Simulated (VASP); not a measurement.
The system is Li.

```
CELL_PARAMETERS angstrom
3.51000 0.00000 0.00000
0.00000 3.51000 0.00000
0.00000 0.00000 3.51000
ATOMIC_POSITIONS crystal
Li 0.00000 0.00000 0.00000
Li 0.50000 0.50000 0.50000
```

- Program: VASP 6.6.1
- Task: relaxation of cell and atoms
- Functional: PBE
- Potentials or basis: VASP PAW PBE potentials, release 64 (Li_sv)
- Cutoff: 750 eV
- k mesh: 6 × 6 × 6
- Occupations: gaussian, width 0.05 eV
- Spin: no spin polarisation

At the start: pressure -1.0 GPa; volume 21.62 Å³/atom.

Problem. Where does the relaxation end?

Solution. Over 3 steps the energy falls by 4.7 meV/atom and the volume is 20.19 Å³/atom (-6.6 %); space group Im-3m (No. 229, to 0.1 Å) before and after.

Step by step:
| step | energy change (eV) | largest force (eV/Å) | pressure (GPa) | volume (Å³) |
| --- | --- | --- | --- | --- |
| 1 | 0.0000 | 0.0000 | -0.95 | 43.24 |
| 2 | -0.0042 | 0.0000 | -0.73 | 42.45 |
| 3 | -0.0094 | 0.0000 | -0.07 | 40.39 |

Final structure:
```
Li
1.0
     3.43100    0.00000    0.00000
     0.00000    3.43100    0.00000
     0.00000    0.00000    3.43100
Li
2
Direct
  0.00000 0.00000 0.00000
  0.50000 0.50000 0.50000
```

Timing: the PBE cell relaxation behind this (2 atoms in its input) took 14 s of wall time on one MPI rank of Intel Xeon 8481C. The command was `mpirun -np 1 vasp_std > vasp.out`. The host was shared, so the time is rough.
